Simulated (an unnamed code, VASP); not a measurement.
**Sn3Ge2 in VASP and in the unnamed code**

```
CELL_PARAMETERS angstrom
0.00000 2.33977 11.69884
2.24282 0.00000 11.69884
2.24282 2.33977 0.00000
ATOMIC_POSITIONS crystal
Sn 0.20000 0.20000 0.80000
Sn 0.80000 0.80000 0.20000
Sn 0.00000 0.00000 0.00000
Ge 0.60000 0.60000 0.40000
Ge 0.40000 0.40000 0.60000
```

Alike in both runs: task relaxation of cell and atoms; functional PBE; k mesh 6 × 6 × 6; occupations gaussian, width 0.1 eV; no spin polarisation.

```csv
,VASP,unnamed code
version,VASP 6.6.1,unnamed code
potentials or method,"VASP PAW PBE potentials, release 64 (Sn_d, Ge_d)","scalar-relativistic, plane waves, PAW"
plane-wave cutoff (eV),620,420
valence electrons in the cell,70,70
```

The unnamed code gave:

| Quantity | Value |
| --- | --- |
| gap on the k mesh at the Fermi level, each at its own relaxed structure (eV) | none |
| relaxed volume (Å³/atom) | 24.33 |
| relaxed length of the cell vector where the two differ most in proportion (Å) | 10.341 |

Question: What did VASP give for the same quantities?

Answer: gap on the k mesh at the Fermi level, each at its own relaxed structure (eV): none; relaxed volume (Å³/atom): 24.39; relaxed length of the cell vector where the two differ most in proportion (Å): 10.369.

A gap of «none» marks a metal or a gap that the smearing closes.

Cost of the runs:

|  | VASP | unnamed code |
| --- | --- | --- |
| wall time | not given | 234 s |
| run on | 8 cores (one MPI rank each) | 1 thread |
| processor | Intel Xeon Platinum 8259CL (Skylake/Cascade Lake) | AMD EPYC 7R43 (Zen 3) |
| launch command | `mpirun -np 8 vasp_std > vasp.out` | `dft run input.yaml --threads 1 --pin off --max-ram 2560MiB --backend cpu --events-out ev --progress --plain --runs-dir out` |

Each run was timed once on a host shared with other jobs, which can slow it. The unnamed code's time covers its whole relaxation, of 12 steps. The unnamed code was a development build.
